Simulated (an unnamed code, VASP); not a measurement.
## NbSbO in VASP and in the unnamed code

```
Nb Sb O
1.0
     3.47474    0.00000    0.00000
     0.00000    3.47474    0.00000
     0.00000    0.00000    7.96414
Nb Sb O
2 2 2
Direct
  0.00000 0.00000 0.00000
  0.50000 0.50000 0.00000
  0.00000 0.50000 0.61500
  0.50000 0.00000 0.38500
  0.00000 0.50000 0.25900
  0.50000 0.00000 0.74100
```

Change from the starting cell: species swapped into the HfSiSe type (P4/nmm, No. 129).

Alike in both runs: task relaxation of cell and atoms; functional PBE; k mesh 6 × 6 × 2; occupations gaussian, width 0.1 eV; no spin polarisation.

|  | VASP | unnamed code |
| --- | --- | --- |
| version | VASP 6.6.1 | unnamed code |
| potentials or method | VASP PAW PBE potentials, release 64 (Nb_sv, Sb, O), cutoff 600 eV | scalar-relativistic, plane waves, PAW |
| valence electrons in the cell | 48 | 68 |

```tsv
	VASP	unnamed code	unnamed code less VASP
gap on the k mesh at the Fermi level, each at its own relaxed structure (eV)	none	none	-
relaxed volume (Å³/atom)	18.61	18.68	+0.071
relaxed cell length with the largest relative difference (Å)	4.116	4.122	+0.0058
```

A gap of «none» marks a metal or a gap that the smearing closes. VASP's potentials hold 48 valence electrons a cell and the unnamed code's 68, so a difference there can come from the potentials and not from the codes.

The k mesh is coarse, so the values compare programs but aren't converged. Spin-orbit coupling is off throughout. Noted on VASP's run: the volume moved by over 15 %.

Run times:

- unnamed code: 88 s of wall time on 1 thread of an Arm Neoverse V1, started by `dft run input.yaml --threads 1 --pin off --max-ram 2048MiB --backend cpu --events-out ev --progress --plain --runs-dir out`.

Each run was timed once on a shared host, so it is rough. The unnamed code's time covers its whole relaxation, of 16 steps. The unnamed code was a development build.
